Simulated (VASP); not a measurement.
Input of a VASP 6.6.1 run:

File INCAR:

```
SYSTEM = GdO2
PREC = Accurate
ENCUT = 600
EDIFF = 1E-6
ISMEAR = -1
SIGMA = 0.15
LREAL = .FALSE.
LASPH = .TRUE.
NELM = 200
ALGO = Normal
ISIF = 2
LWAVE = .FALSE.
LCHARG = .FALSE.
GGA = PE
NBANDS = 22
GGA_COMPAT = .FALSE.
LMAXMIX = 6
```

Contents of KPOINTS:

```
Automatic mesh
0
Gamma
  2 2 2
  0.5 0.5 0.5
```

The input POSCAR:

```
GdO2
1.0
    3.6982650000     -0.0393510000      0.1438600000
   -0.0393510000      3.7285850000      0.1607230000
    0.1438600000      0.1607230000      3.8153660000
Gd O
1 2
Direct
    0.5648290000      0.5724730000      0.0786810000
    0.8687890000      0.8665890000      0.3664120000
    0.9054390000      0.2761220000     -0.2462660000
```

Potentials or basis: VASP PAW PBE potentials, release 64 (Gd, O).

Launch:

```bash
$ cat potpaw_PBE.64/Gd/POTCAR potpaw_PBE.64/O/POTCAR > POTCAR
$ mpirun -np 1 vasp_std > vasp.out
```

(1) Predict the largest force.

(2) What does it give for the pressure?

Answers

(1) 1.687 eV/Å.

(2) -7.1 GPa.

Caveat: the k points lie up to 0.85 Å⁻¹ apart; forces of over 1 eV/Å act on the atoms, so gaps and moduli don't describe the material at rest.

Cost: the PBE single point behind this (3 atoms in its input) took 18 s (wall time) on one MPI rank of Intel Xeon 6975P-C (Granite Rapids). The host was shared with other jobs.
